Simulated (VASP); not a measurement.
Here is a VASP 6.6.1 calculation.

Contents of INCAR:

```
SYSTEM = TiO2
PREC = Accurate
ENCUT = 520
EDIFF = 1E-6
ISMEAR = -1
SIGMA = 0.02
LREAL = .FALSE.
LASPH = .TRUE.
NELM = 80
ALGO = Normal
ISIF = 2
LWAVE = .FALSE.
LCHARG = .TRUE.
GGA = PE
LELF = .TRUE.
LVHAR = .TRUE.
NBANDS = 33
```

File KPOINTS:

```
regular mesh
0
G
  6 6 8
  0 0 0
```

The input POSCAR:

```
TiO2
1.0
    4.5430629079      0.0000000000      0.0000000000
    0.0000000000      4.5430629079      0.0000000000
    0.0000000000      0.0000000000      2.9535015015
Ti O
2 4
Direct
    0.0000000000      0.0000000000      0.0000000000
    0.5000000000      0.5000000000      0.5000000000
    0.3039072806      0.3039072806      0.0000000000
    0.1960927194      0.8039072806      0.5000000000
    0.6960927194      0.6960927194      0.0000000000
    0.8039072806      0.1960927194      0.5000000000
```

Potentials or basis: VASP PAW PBE potentials, release 64 (Ti_sv, O).

The run is started by

```bash
$ cat potpaw_PBE.64/Ti_sv/POTCAR potpaw_PBE.64/O/POTCAR > POTCAR
$ mpirun -np 1 vasp_std > vasp.out
```

Predict the largest force.

0.068 eV/Å.

Estimate the pressure.

11.4 GPa.

Predict the band gap on the k mesh.

1.87 eV.

Stress tensor (GPa, compression positive):
```
11.98  0.00  0.00
 0.00 11.98  0.00
 0.00  0.00 10.11
```

Caveat: the cell differs from its parent crystal (biaxial xy strain -1.2%); the cell stands under pressure. A k mesh can miss the band edges.

The PBE single point behind this (6 atoms in its input) took 51 s on one MPI rank of Intel Xeon Platinum 8488C (Sapphire Rapids). The host was shared with other jobs.
